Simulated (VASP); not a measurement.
# La3Pb (Pm-3m) in VASP: notebook

The runs below take La3Pb through single point, with LDA.

All numbers are computed with VASP 6.6.1; they aren't measurements. Logs are shortened: lines on timing, memory, paths and dates and some standing lists are left out, and cuts for length are marked.

## 1. The cell of the first run

The structure is cubic, space group Pm-3m (No. 221). Conventional cell: a = 5.073 Å, b = 5.073 Å, c = 5.073 Å, α = 90.00°, β = 90.00°, γ = 90.00°. Within 4.7 Å of La (site symmetry 4/mmm) lie 8 La at 3.59 Å and 4 Pb at 3.59 Å. Pb (site symmetry m-3m) has 12 La at 3.59 Å within 4.7 Å.

## 2. Single point, LDA

File INCAR:

```
PREC     = Accurate       # precision mode
ENCUT    = 500            # plane-wave cutoff, eV
EDIFF    = 1E-6           # SCF threshold, eV
ISMEAR   = 0              # smearing method
SIGMA    = 0.25           # smearing width, eV
LREAL    = False          # projectors in reciprocal space
LASPH    = True           # aspherical terms in the spheres
NELM     = 200            # most SCF steps
ALGO     = Normal         # electronic algorithm
ISIF     = 2              # what is computed and relaxed
LWAVE    = False          # write WAVECAR
LCHARG   = False          # write CHGCAR
GGA      = CA             # functional
NBANDS   = 32             # bands
GGA_COMPAT= False        
LMAXMIX  = 6              # l up to which the mixer works
```

File KPOINTS:

```
Automatic mesh
0
Gamma
  5 5 5
```

File POSCAR:

```
La3Pb
1.0
    5.0733231500      0.0000000000      0.0000000000
    0.0000000000      5.0733231500      0.0000000000
    0.0000000000      0.0000000000      5.0733231500
La Pb
3 1
Direct
    0.4999999990      0.4999999990      0.0000000000
    0.4999999990      0.0000000000      0.4999999990
    0.0000000000      0.4999999990      0.4999999990
    0.0000000000      0.0000000000      0.0000000000
```

Potentials or basis: VASP PAW LDA potentials, release 64 (La, Pb_d).

Launch:

```bash
$ cat potpaw_LDA.64/La/POTCAR potpaw_LDA.64/Pb_d/POTCAR > POTCAR
$ mpirun -np 1 vasp_std > vasp.out
```

OUTCAR:

```text
PREC = Accurate
   ENCUT = 500
   EDIFF = 1E-6
   ISMEAR = 0
   LREAL = False
   LASPH = True
   NELM = 200
   ISIF = 2
   GGA = CA

 ion  position               nearest neighbor table
   1  0.500  0.500  0.000-   2 3.59   3 3.59   4 3.59   4 3.59   3 3.59   4 3.59   2 3.59   2 3.59
                             3 3.59   2 3.59   4 3.59   3 3.59
   2  0.500  0.000  0.500-   1 3.59   3 3.59   4 3.59   4 3.59   3 3.59   4 3.59   1 3.59   1 3.59
                             3 3.59   1 3.59   3 3.59   4 3.59
   3  0.000  0.500  0.500-   1 3.59   2 3.59   4 3.59   4 3.59   2 3.59   4 3.59   1 3.59   1 3.59
                             2 3.59   1 3.59   4 3.59   2 3.59
   4  0.000  0.000  0.000-   1 3.59   2 3.59   3 3.59   2 3.59   3 3.59   1 3.59   3 3.59   1 3.59
                             2 3.59   3 3.59   2 3.59   1 3.59

  LATTYP: Found a simple cubic cell.
 ALAT       =     5.0733231500

  Lattice vectors:

 A1 = (   5.0733231500,   0.0000000000,   0.0000000000)
 A2 = (   0.0000000000,   5.0733231500,   0.0000000000)
 A3 = (   0.0000000000,   0.0000000000,   5.0733231500)

Analysis of symmetry for initial positions (statically):
=====================================================================
 Subroutine PRICEL returns:
 Original cell was already a primitive cell.

 Routine SETGRP: Setting up the symmetry group for a
 simple cubic supercell.

 Subroutine GETGRP returns: Found 48 space group operations
 (whereof 48 operations were pure point group operations)
 out of a pool of 48 trial point group operations.

The static configuration has the point symmetry O_h .

Analysis of symmetry for dynamics (positions and initial velocities):
=====================================================================
 Subroutine PRICEL returns:
 Original cell was already a primitive cell.

 Routine SETGRP: Setting up the symmetry group for a
 simple cubic supercell.

 Subroutine GETGRP returns: Found 48 space group operations
 (whereof 48 operations were pure point group operations)
 out of a pool of 48 trial point group operations.

The dynamic configuration has the point symmetry O_h .

 Subroutine INISYM returns: Found 48 space group operations
 (whereof 48 operations are pure point group operations),
 and found     1 'primitive' translations

----------------------------------------------------------------------------------------

                                     Primitive cell

  volume of cell :     130.5803

  direct lattice vectors                    reciprocal lattice vectors
     5.073323150  0.000000000  0.000000000     0.197109463  0.000000000  0.000000000
     0.000000000  5.073323150  0.000000000     0.000000000  0.197109463  0.000000000
     0.000000000  0.000000000  5.073323150     0.000000000  0.000000000  0.197109463

  length of vectors
     5.073323150  5.073323150  5.073323150     0.197109463  0.197109463  0.197109463

  position of ions in fractional coordinates (direct lattice)
     0.499999999  0.499999999  0.000000000
     0.499999999  0.000000000  0.499999999
     0.000000000  0.499999999  0.499999999
     0.000000000  0.000000000  0.000000000

  ion indices of the primitive-cell ions
   primitive index   ion index
                 1           1
                 2           2
                 3           3
                 4           4

----------------------------------------------------------------------------------------

 KPOINTS: Automatic mesh

Automatic generation of k-mesh.
 Grid dimensions read from file:
 generate k-points for:    5    5    5

 Generating k-lattice:

  Cartesian coordinates                     Fractional coordinates (reciprocal lattice)
     0.039421893  0.000000000  0.000000000     0.200000000  0.000000000  0.000000000
     0.000000000  0.039421893  0.000000000     0.000000000  0.200000000  0.000000000
     0.000000000  0.000000000  0.039421893     0.000000000  0.000000000  0.200000000

  Length of vectors
     0.039421893  0.039421893  0.039421893

  Shift w.r.t. Gamma in fractional coordinates (k-lattice)
     0.000000000  0.000000000  0.000000000

 Subroutine IBZKPT returns following result:
 ===========================================

 Found     10 irreducible k-points:

 Following reciprocal coordinates:
            Coordinates               Weight
  0.000000  0.000000  0.000000      1.000000
  0.200000  0.000000  0.000000      6.000000
  0.400000  0.000000  0.000000      6.000000
  0.200000  0.200000  0.000000     12.000000
  0.400000  0.200000  0.000000     24.000000
  0.400000  0.400000  0.000000     12.000000
  0.200000  0.200000  0.200000      8.000000
  0.400000  0.200000  0.200000     24.000000
  0.400000  0.400000  0.200000     24.000000
  0.400000  0.400000  0.400000      8.000000
   k-points           NKPTS =     10   k-points in BZ     NKDIM =     10   number of bands    NBANDS=     32
   number of dos      NEDOS =    301   number of ions     NIONS =      4
   total plane-waves  NPLWV =  64000
   dimension x,y,z NGX =    40 NGY =   40 NGZ =   40
   dimension x,y,z NGXF=    80 NGYF=   80 NGZF=   80
   ions per type =               3   1
   NGX,Y,Z   is equivalent  to a cutoff of  13.11, 13.11, 13.11 a.u.
   NGXF,Y,Z  is equivalent  to a cutoff of  26.21, 26.21, 26.21 a.u.
 SYSTEM =  unknown system
   PREC   = accura    normal or accurate (medium, high low for compatibility)
   ISTART =      0    job   : 0-new  1-cont  2-samecut
   ICHARG =      2    charge: 1-file 2-atom 10-const
   ISPIN  =      1    spin polarized calculation?
   LNONCOLLINEAR =      F non collinear calculations
   LSORBIT =      F    spin-orbit coupling
   LASPH  =      T    aspherical Exc in radial PAW
   ENCUT  =  500.0 eV  36.75 Ry    6.06 a.u.   9.25  9.25  9.25*2*pi/ulx,y,z
   NELM   =    200;   NELMIN=  2; NELMDL= -5     # of ELM steps
   EDIFF  = 0.1E-05   stopping-criterion for ELM
   LREAL  =      F    real-space projection
   EDIFFG = 0.1E-04   stopping-criterion for IOM
   NSW    =      0    number of steps for IOM
   IBRION =     -1    ionic relax: 0-MD 1-quasi-New 2-CG
   NFREE  =      0    steps in history (QN), initial steepest desc. (CG)
   ISIF   =      2    stress and relaxation
   ISYM   =      2    0-nonsym 1-usesym 2-fastsym
   POTIM  = 0.5000    time-step for ionic-motion
   TEBEG  =    0.0;   TEEND  =   0.0 temperature during run
   PSTRESS=    0.0 pullay stress
   NELECT =      47.0000    total number of electrons
   NUPDOWN=      -1.0000    fix difference up-down
   EMIN   =  10.00;   EMAX   =-10.00  energy-range for DOS
   EFERMI =   0.00;   METHOD = LEGACY
   ISMEAR =     0;   SIGMA  =   0.25  broadening in eV -4-tet -1-fermi 0-gaus
   EFERMI_NEDOS =   21; number of points for ismear=-14 and -15
   IALGO  =     38    algorithm
   IMIX   =      4    mixing-type and parameters
     AMIX     =   0.40;   BMIX     =  1.00
     AMIX_MAG =   1.60;   BMIX_MAG =  1.00
  volume/ion in A,a.u.               =      32.65       220.30
  Fermi-wavevector in a.u.,A,eV,Ry     =   1.164524  2.200630 18.451065  1.356115
  Thomas-Fermi vector in A             =   2.301060
   LORBIT       =      0    0 simple, 1 ext, 2 COOP (PROOUT), +10 PAW based schemes
   GGA     = CA    functional components
   LHFCALC =     F    Hartree Fock is set to
   AEXX    =    0.0000 exact exchange contribution
   IVDW    =     0    specifies the selected vdW correction
   LEPSILON=     F    determine dielectric tensor
   LRPA    =     F    only Hartree local field effects (RPA)
 non-spin polarized calculation
 Gauss-broadening in eV      SIGMA  =   0.25
  energy-cutoff  :      500.00
  volume of cell :      130.58
 maximum number of plane-waves:      3333
 NGX is ok and might be reduce to    40

 number of electron      47.0000000 magnetization

 Free energy of the ion-electron system (eV)
  ---------------------------------------------------
  ext. energy  EPLUGINS =         0.00000000
  ---------------------------------------------------
  free energy    TOTEN  =       -22.71251274 eV

  energy without entropy =      -22.52183707  energy(sigma->0) =      -22.61717490

 E-fermi :   8.3073     XC(G=0): -10.2516

 val. band max:        8.2835744127   @ k =   0.4000   0.2000   0.2000
 cond. band min:       8.3127935250   @ k =   0.2000   0.2000   0.0000
 fundamental gap:      0.0292191123
 Fermi energy:         8.3073464463

 k-point     1 :       0.0000    0.0000    0.0000
  band No.  band energies     occupation
      1     -24.4559      2.00000
      2     -24.1331      2.00000
      3     -24.1331      2.00000
      4      -8.7500      2.00000
      5      -8.7500      2.00000
      6      -8.7500      2.00000
[... 24 lines left out ...]
     31      10.0143      0.00000
     32      10.0270      0.00000

 k-point     2 :       0.2000    0.0000    0.0000
  band No.  band energies     occupation
      1     -24.4294      2.00000
      2     -24.1607      2.00000
      3     -24.1326      2.00000
      4      -8.7002      2.00000
      5      -8.7002      2.00000
      6      -8.6564      2.00000
[... 24 lines left out ...]
     31       9.9920      0.00000
     32      10.0186      0.00000

 k-point     3 :       0.4000    0.0000    0.0000
  band No.  band energies     occupation
      1     -24.3673      2.00000
      2     -24.2247      2.00000
      3     -24.1318      2.00000
      4      -8.6093      2.00000
      5      -8.6093      2.00000
      6      -8.3967      2.00000
[... 24 lines left out ...]
     31       9.8332      0.00000
     32       9.8860      0.00000

 k-point     4 :       0.2000    0.2000    0.0000
  band No.  band energies     occupation
      1     -24.4048      2.00000
      2     -24.1706      2.00000
      3     -24.1475      2.00000
      4      -8.7574      2.00000
      5      -8.6445      2.00000
      6      -8.4734      2.00000
[... 164 lines left out ...]
     31       9.9289      0.00000
     32       9.9767      0.00000

 k-point     9 :       0.4000    0.4000    0.2000
  band No.  band energies     occupation
      1     -24.2841      2.00000
      2     -24.2296      2.00000
      3     -24.2064      2.00000
      4      -8.8969      2.00000
      5      -8.6654      2.00000
      6      -8.4607      2.00000
[... 24 lines left out ...]
     31       9.9014      0.00000
     32       9.9755      0.00000

 k-point    10 :       0.4000    0.4000    0.4000
  band No.  band energies     occupation
      1     -24.2599      2.00000
      2     -24.2286      2.00000
      3     -24.2286      2.00000
      4      -9.0937      2.00000
      5      -8.6484      2.00000
      6      -8.6254      2.00000
[... 24 lines left out ...]
     31       9.9293      0.00000
     32       9.9685      0.00000

------------------------ aborting loop because EDIFF is reached ----------------------------------------

  FORCE on cell =-STRESS in cart. coord.  units (eV):
  Direction    XX          YY          ZZ          XY          YZ          ZX
  --------------------------------------------------------------------------------------
  -------------------------------------------------------------------------------------
  Total       -2.9865228     -2.9865228     -2.9865228     -0.0000000     -0.0000000      0.0000000
  in kB      -36.6436592    -36.6436592    -36.6436592     -0.0000000     -0.0000000      0.0000000
  external PRESSURE =     -36.6436592 kB  Pullay stress =       0.0000000 kB

 VOLUME and BASIS-vectors are now :
 -----------------------------------------------------------------------------
  energy-cutoff  :      500.00
  volume of cell :      130.58
      direct lattice vectors                 reciprocal lattice vectors
     5.073323150  0.000000000  0.000000000     0.197109463  0.000000000  0.000000000
     0.000000000  5.073323150  0.000000000     0.000000000  0.197109463  0.000000000
     0.000000000  0.000000000  5.073323150     0.000000000  0.000000000  0.197109463

 POSITION                                       TOTAL-FORCE (eV/Angst)
 -----------------------------------------------------------------------------------
      2.53666      2.53666      0.00000         0.000000      0.000000      0.000000
      2.53666      0.00000      2.53666         0.000000      0.000000      0.000000
      0.00000      2.53666      2.53666         0.000000      0.000000      0.000000
      0.00000      0.00000      0.00000         0.000000      0.000000      0.000000
 -----------------------------------------------------------------------------------
    total drift:                                0.000013      0.000013      0.000013

  FREE ENERGIE OF THE ION-ELECTRON SYSTEM (eV)
  ---------------------------------------------------
  free  energy   TOTEN  =       -22.7125127365 eV

  energy  without entropy=      -22.5218370691  energy(sigma->0) =      -22.61717490
```

Run time: 70 s. Hardware: 1 thread of Intel Xeon 8481C, shared host; peak memory 0.22 GiB.

What came out:

| Quantity | Value |
| --- | --- |
| Free energy | -22.7125 eV |
| Pressure | -3.7 GPa |
| Band gap on the k mesh | zero (an odd number of electrons rules out a gap without spin polarisation) |

Caveat: the cell stands under tension; so wide a smearing shifts energies and pressures; spin-orbit coupling is left out, which moves the levels of the heavy elements.

## 3. Single point, LDA

File INCAR:

```
  PREC = Accurate
  ENCUT = 500
  EDIFF = 1E-6
  ISMEAR = 0
  SIGMA = 0.05
  LREAL = F
  LASPH = T
  NELM = 200
  ALGO = Normal
  ISIF = 2
  LWAVE = F
  LCHARG = F
  GGA = CA
  NBANDS = 32
  GGA_COMPAT = F
  LMAXMIX = 6
```

KPOINTS is that of step 2.

POSCAR is that of step 2.

Potentials or basis: VASP PAW LDA potentials, release 64 (La, Pb_d).

Launch:

```bash
$ cat potpaw_LDA.64/La/POTCAR potpaw_LDA.64/Pb_d/POTCAR > POTCAR
$ mpirun -np 1 vasp_std > vasp.out
```

OUTCAR:

```text
PREC = Accurate
   ENCUT = 500
   EDIFF = 1E-6
   ISMEAR = 0
   LREAL = F
   LASPH = T
   NELM = 200
   ISIF = 2
   GGA = CA

 ion  position               nearest neighbor table
   1  0.500  0.500  0.000-   2 3.59   3 3.59   4 3.59   4 3.59   3 3.59   4 3.59   2 3.59   2 3.59
                             3 3.59   2 3.59   4 3.59   3 3.59
   2  0.500  0.000  0.500-   1 3.59   3 3.59   4 3.59   4 3.59   3 3.59   4 3.59   1 3.59   1 3.59
                             3 3.59   1 3.59   3 3.59   4 3.59
   3  0.000  0.500  0.500-   1 3.59   2 3.59   4 3.59   4 3.59   2 3.59   4 3.59   1 3.59   1 3.59
[... 538 lines left out ...]
  --------------------------------------------------------------------------------------
  -------------------------------------------------------------------------------------
  Total       -2.9776821     -2.9776821     -2.9776821      0.0000000      0.0000000      0.0000000
  in kB      -36.5351867    -36.5351867    -36.5351867      0.0000000      0.0000000      0.0000000
  external PRESSURE =     -36.5351867 kB  Pullay stress =       0.0000000 kB

 VOLUME and BASIS-vectors are now :
 -----------------------------------------------------------------------------
  energy-cutoff  :      500.00
  volume of cell :      130.58
      direct lattice vectors                 reciprocal lattice vectors
     5.073323150  0.000000000  0.000000000     0.197109463  0.000000000  0.000000000
     0.000000000  5.073323150  0.000000000     0.000000000  0.197109463  0.000000000
     0.000000000  0.000000000  5.073323150     0.000000000  0.000000000  0.197109463

 POSITION                                       TOTAL-FORCE (eV/Angst)
 -----------------------------------------------------------------------------------
      2.53666      2.53666      0.00000         0.000000      0.000000      0.000000
      2.53666      0.00000      2.53666         0.000000      0.000000      0.000000
      0.00000      2.53666      2.53666         0.000000      0.000000      0.000000
      0.00000      0.00000      0.00000         0.000000      0.000000      0.000000
 -----------------------------------------------------------------------------------
    total drift:                                0.000013      0.000013      0.000013

  FREE ENERGIE OF THE ION-ELECTRON SYSTEM (eV)
  ---------------------------------------------------
  free  energy   TOTEN  =       -22.5961111920 eV

  energy  without entropy=      -22.5771719128  energy(sigma->0) =      -22.58664155
```

It took 66 s on 1 thread of Intel Xeon 8481C, shared host; peak memory 0.22 GiB.

Results:

| Quantity | Value |
| --- | --- |
| Free energy | -22.5961 eV |
| Pressure | -3.7 GPa |
| Band gap on the k mesh | zero (an odd number of electrons rules out a gap without spin polarisation) |

Caveat: the cell stands under tension; spin-orbit coupling is left out, which moves the levels of the heavy elements.

The gap in the log of VASP goes by the Fermi energy; the results here count the filled bands.